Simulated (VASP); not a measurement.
A run of VASP 6.6.1:

Contents of INCAR:

```
SYSTEM = MgS
PREC = Accurate ; ENCUT = 600
EDIFF = 1E-6 ; ISMEAR = 0
SIGMA = 0.01 ; LREAL = .FALSE.
LASPH = .TRUE. ; NELM = 120
ALGO = Normal ; ISIF = 2
LWAVE = .FALSE. ; LCHARG = .TRUE.
GGA = PS ; LELF = .TRUE.
LVHAR = .TRUE. ; NBANDS = 11
GGA_COMPAT = .FALSE.
```

File KPOINTS:

```
Automatic mesh
0
G
  6 6 6
  0 0 0
```

POSCAR

```
MgS
1.0
    0.0157281128      2.6014950436      2.5858117486
    2.6014950436      0.0157281128      2.5858117486
    2.6172231564      2.6172231564      0.0000000000
Mg S
1 1
Direct
    0.0000000000      0.0000000000      0.0000000000
    0.5000000000      0.5000000000      0.5000000000
```

Potentials or basis: VASP PAW PBE potentials, release 64 (Mg, S).

Command:

```console
$ cat potpaw_PBE.64/Mg/POTCAR potpaw_PBE.64/S/POTCAR > POTCAR
$ mpirun -np 1 vasp_std > vasp.out
```

Hardware: 1 thread of Intel(R) Xeon(R) Processor (Emerald Rapids), with other jobs on the host.

**Question.** How long does it take, and how much memory?

**Answer.** Wall time 14 s on 1 thread of Intel(R) Xeon(R) Processor (Emerald Rapids) (shared host), peak memory 0.18 GiB. Counts: scf iterations 11, k points 46.
